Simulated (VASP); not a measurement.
# BeTeS4 (I222) in VASP: further runs

The runs below take BeTeS4 through single point, with PBE.

All numbers are computed with VASP 6.6.1; they aren't measurements. Logs are shortened: lines on timing, memory, paths and dates and some standing lists are left out, and cuts for length are marked.

## (1) The cell of the first run

It takes space group I222 (No. 23, orthorhombic). The conventional cell has a = 5.849 Å, b = 6.182 Å, c = 9.629 Å, α = 90.00°, β = 90.00°, γ = 90.00°. Be (site symmetry 222) has 4 S at 2.14 Å within 2.8 Å. Te (site symmetry 222) has 4 S at 2.33 Å and 2 Be at 2.92 Å within 3.1 Å. S (site symmetry 1) has 1 Be at 2.14 Å and 1 Te at 2.33 Å within 2.8 Å.

## (2) Single point, PBE

The input, INCAR:

```
PREC = Accurate
ENCUT = 600
EDIFF = 1E-6
ISMEAR = 0
SIGMA = 0.15
LREAL = F
LASPH = T
NELM = 120
ALGO = Normal
ISIF = 2
LWAVE = F
LCHARG = F
GGA = PE
NBANDS = 25
GGA_COMPAT = F
```

The input, KPOINTS:

```
regular mesh
0
Gamma
  3 3 3
```

The input, POSCAR:

```
BeTeS4
1.0
   -3.0912197151      2.9242563004      4.8147008332
    3.0912197151     -2.9242563004      4.8147008332
    3.0912197151      2.9242563004     -4.8147008332
Be Te S
1 1 4
Direct
    0.5000000000      0.0000000000      0.5000000000
    0.0000000000      0.0000000000      0.0000000000
    0.8473123851      0.3184787434      0.9232623492
    0.3952163943      0.9240500359      0.0767376508
    0.1526876149      0.0759499641      0.4711663583
    0.6047836057      0.6815212566      0.5288336417
```

Potentials or basis: VASP PAW PBE potentials, release 64 (Be, Te, S).

Started as:

```bash
$ cat potpaw_PBE.64/Be/POTCAR potpaw_PBE.64/Te/POTCAR potpaw_PBE.64/S/POTCAR > POTCAR
$ mpirun -np 1 vasp_std > vasp.out
```

OUTCAR:

```text
PREC = Accurate
   ENCUT = 600
   EDIFF = 1E-6
   ISMEAR = 0
   LREAL = F
   LASPH = T
   NELM = 120
   ISIF = 2
   GGA = PE

 ion  position               nearest neighbor table
   1  0.500  0.000  0.500-   6 2.14   5 2.14   3 2.14   4 2.14   2 2.92   2 2.92
   2  0.000  0.000  0.000-   3 2.33   5 2.33   6 2.33   4 2.33   1 2.92   1 2.92
   3  0.847  0.318  0.923-   1 2.14   2 2.33
   4  0.395  0.924  0.077-   1 2.14   2 2.33
   5  0.153  0.076  0.471-   1 2.14   2 2.33
   6  0.605  0.682  0.529-   1 2.14   2 2.33

  LATTYP: Found a body centered orthorhombic cell.
 ALAT       =     5.8485126008
 B/A-ratio  =     1.0570960263
 C/A-ratio  =     1.6464701923

  Lattice vectors:

 A1 = (   3.0912197151,  -2.9242563004,  -4.8147008332)
 A2 = (  -3.0912197151,   2.9242563004,  -4.8147008332)
 A3 = (   3.0912197151,   2.9242563004,   4.8147008332)

Analysis of symmetry for initial positions (statically):
=====================================================================
 Subroutine PRICEL returns:
 Original cell was already a primitive cell.

 Routine SETGRP: Setting up the symmetry group for a
 body centered orthorhombic supercell.

 Subroutine GETGRP returns: Found  4 space group operations
 (whereof  4 operations were pure point group operations)
 out of a pool of  8 trial point group operations.

The static configuration has the point symmetry D_2 .

Analysis of symmetry for dynamics (positions and initial velocities):
=====================================================================
 Subroutine PRICEL returns:
 Original cell was already a primitive cell.

 Routine SETGRP: Setting up the symmetry group for a
 body centered orthorhombic supercell.

 Subroutine GETGRP returns: Found  4 space group operations
 (whereof  4 operations were pure point group operations)
 out of a pool of  8 trial point group operations.

The dynamic configuration has the point symmetry D_2 .

 Subroutine INISYM returns: Found  4 space group operations
 (whereof  4 operations are pure point group operations),
 and found     1 'primitive' translations

----------------------------------------------------------------------------------------

                                     Primitive cell

  volume of cell :     174.0903

  direct lattice vectors                    reciprocal lattice vectors
    -3.091219715  2.924256300  4.814700833     0.000000000  0.170983645  0.103848612
[... 80 lines left out ...]
   NSW    =      0    number of steps for IOM
   IBRION =     -1    ionic relax: 0-MD 1-quasi-New 2-CG
   NFREE  =      0    steps in history (QN), initial steepest desc. (CG)
   ISIF   =      2    stress and relaxation
   ISYM   =      2    0-nonsym 1-usesym 2-fastsym
   POTIM  = 0.5000    time-step for ionic-motion
   TEBEG  =    0.0;   TEEND  =   0.0 temperature during run
   PSTRESS=    0.0 pullay stress
   NELECT =      32.0000    total number of electrons
   NUPDOWN=      -1.0000    fix difference up-down
   EMIN   =  10.00;   EMAX   =-10.00  energy-range for DOS
   EFERMI =   0.00;   METHOD = LEGACY
   ISMEAR =     0;   SIGMA  =   0.15  broadening in eV -4-tet -1-fermi 0-gaus
   EFERMI_NEDOS =   21; number of points for ismear=-14 and -15
   IALGO  =     38    algorithm
   IMIX   =      4    mixing-type and parameters
     AMIX     =   0.40;   BMIX     =  1.00
     AMIX_MAG =   1.60;   BMIX_MAG =  1.00
  volume/ion in A,a.u.               =      29.02       195.80
  Fermi-wavevector in a.u.,A,eV,Ry     =   0.930822  1.758998 11.788489  0.866430
  Thomas-Fermi vector in A             =   2.057251
   LORBIT       =      0    0 simple, 1 ext, 2 COOP (PROOUT), +10 PAW based schemes
   GGA     = PE    functional components
   LHFCALC =     F    Hartree Fock is set to
   AEXX    =    0.0000 exact exchange contribution
   IVDW    =     0    specifies the selected vdW correction
   LEPSILON=     F    determine dielectric tensor
   LRPA    =     F    only Hartree local field effects (RPA)
 non-spin polarized calculation
 Gauss-broadening in eV      SIGMA  =   0.15
  energy-cutoff  :      600.00
  volume of cell :      174.09
 maximum number of plane-waves:      5822
 NGX is ok and might be reduce to    54
   NGX = 25   NGY = 25   NGZ = 25

 number of electron      32.0000000 magnetization

 Free energy of the ion-electron system (eV)
  ---------------------------------------------------
  ext. energy  EPLUGINS =         0.00000000
  ---------------------------------------------------
  free energy    TOTEN  =       -23.47952668 eV

  energy without entropy =      -23.47952668  energy(sigma->0) =      -23.47952668

 E-fermi :   1.6407     XC(G=0):  -7.6233

 val. band max:        0.9830372859   @ k =  -0.3333   0.3333   0.3333
 cond. band min:       2.3020728209   @ k =   0.3333  -0.3333   0.3333
 fundamental gap:      1.3190355349
 Fermi energy:         1.6407434940

 k-point     1 :       0.0000    0.0000    0.0000
  band No.  band energies     occupation
      1     -13.9307      2.00000
      2     -11.1143      2.00000
      3     -10.6049      2.00000
      4     -10.4550      2.00000
      5      -7.9810      2.00000
      6      -3.8686      2.00000
[... 213 lines left out ...]
     24       8.2011      0.00000
     25       8.3637      0.00000

------------------------ aborting loop because EDIFF is reached ----------------------------------------

  FORCE on cell =-STRESS in cart. coord.  units (eV):
  Direction    XX          YY          ZZ          XY          YZ          ZX
  --------------------------------------------------------------------------------------
  -------------------------------------------------------------------------------------
  Total        0.3913708     -0.1472129      0.3668939      0.0000000      0.0000000      0.0000000
  in kB        3.6018397     -1.3548204      3.3765755      0.0000000      0.0000000      0.0000000
  external PRESSURE =       1.8745316 kB  Pullay stress =       0.0000000 kB

 VOLUME and BASIS-vectors are now :
 -----------------------------------------------------------------------------
  energy-cutoff  :      600.00
  volume of cell :      174.09
      direct lattice vectors                 reciprocal lattice vectors
    -3.091219715  2.924256300  4.814700833     0.000000000  0.170983645  0.103848612
     3.091219715 -2.924256300  4.814700833     0.161748451  0.000000000  0.103848612
     3.091219715  2.924256300 -4.814700833     0.161748451  0.170983645  0.000000000

 POSITION                                       TOTAL-FORCE (eV/Angst)
 -----------------------------------------------------------------------------------
      0.00000      2.92426      0.00000        -0.000000     -0.000000     -0.000000
      0.00000      0.00000      0.00000        -0.000000     -0.000000     -0.000000
      1.21927      4.24630      1.16770        -0.008033      0.030491     -0.003366
      1.87195     -1.32204      5.98240         0.008033     -0.030491     -0.003366
      1.21927      1.60221     -1.16770        -0.008033     -0.030491      0.003366
      1.87195      1.32204      3.64700         0.008033      0.030491      0.003366
 -----------------------------------------------------------------------------------
    total drift:                               -0.000001     -0.000001     -0.000001

  FREE ENERGIE OF THE ION-ELECTRON SYSTEM (eV)
  ---------------------------------------------------
  free  energy   TOTEN  =       -23.4795266764 eV

  energy  without entropy=      -23.4795266764  energy(sigma->0) =      -23.47952668
```

It took 44 s on 1 thread of Intel Xeon 6975P-C (Granite Rapids), shared host; peak memory 0.39 GiB.

Results:

| Item | Value |
| --- | --- |
| Free energy | -23.4795 eV |
| Pressure | 0.2 GPa |
| Largest force | 0.032 eV/Å |
| Band gap on the k mesh | 1.32 eV (least direct gap 1.53 eV) |

Forces in eV/Å, atoms in the order of the input:
```
Be   0.000  0.000  0.000
Te   0.000  0.000  0.000
S   -0.008  0.030 -0.003
S    0.008 -0.030 -0.003
S   -0.008 -0.030  0.003
S    0.008  0.030  0.003
```

Caveat: spin-orbit coupling is left out, which moves the levels of the heavy elements; an odd mesh through Γ misses points on the zone boundary, where band edges can lie.

## (3) Single point, PBE

This run uses another cell than the first one, of 30.99 Å³/atom.

The input, INCAR:

```
PREC = Accurate
ENCUT = 600
EDIFF = 1E-6
ISMEAR = 0
SIGMA = 0.15
LREAL = False
LASPH = True
NELM = 120
ALGO = Normal
ISIF = 2
LWAVE = False
LCHARG = False
GGA = PE
NBANDS = 25
GGA_COMPAT = False
```

The input, KPOINTS:

```
Automatic mesh
0
Gamma
  3 3 3
```

The input, POSCAR:

```
BeTeS4
1.0
   -2.9092718225      3.1849254759      5.0171247594
    2.9092718225     -3.1849254759      5.0171247594
    2.9092718225      3.1849254759     -5.0171247594
Be Te S
1 1 4
Direct
    0.0000000000      0.5000000000      0.5000000000
    0.0000000000      0.0000000000      0.0000000000
    0.9273666771      0.3924402911      0.0845476725
    0.3078926186      0.8428190045      0.9154523275
    0.6921073814      0.6075597089      0.5349263860
    0.0726333229      0.1571809955      0.4650736140
```

Potentials or basis: VASP PAW PBE potentials, release 64 (Be, Te, S).

Started as:

```bash
$ cat potpaw_PBE.64/Be/POTCAR potpaw_PBE.64/Te/POTCAR potpaw_PBE.64/S/POTCAR > POTCAR
$ mpirun -np 1 vasp_std > vasp.out
```

Run time: 46 s. Hardware: 1 thread of Intel Xeon 6975P-C (Granite Rapids), shared host; peak memory 0.41 GiB.

The run converged. Its results:

```
Free energy            : -23.4964 eV
Pressure               : 0.1 GPa
Largest force          : 0.081 eV/Å
Band gap on the k mesh : 1.36 eV (least direct gap 1.57 eV)
```

Forces on the atoms (eV/Å):
```
Be   0.000  0.000  0.000
Te   0.000  0.000  0.000
S   -0.080  0.015 -0.006
S    0.080 -0.015 -0.006
S    0.080  0.015  0.006
S   -0.080 -0.015  0.006
```

Stress tensor (GPa, compression positive):
```
0.21 0.00 0.00
0.00 0.07 0.00
0.00 0.00 0.05
```

Levels at points of the mesh, in eV from the valence-band top:
| k point | band 13 | band 14 | band 15 | band 16 | band 17 | band 18 | band 19 | band 20 |
| --- | --- | --- | --- | --- | --- | --- | --- | --- |
| (0.00, 0.00, 0.00) | -1.04 | -0.45 | -0.33 | -0.23 | 1.52 | 3.05 | 3.80 | 5.07 |

Caveat: spin-orbit coupling is left out, which moves the levels of the heavy elements; an odd mesh through Γ misses points on the zone boundary, where band edges can lie.
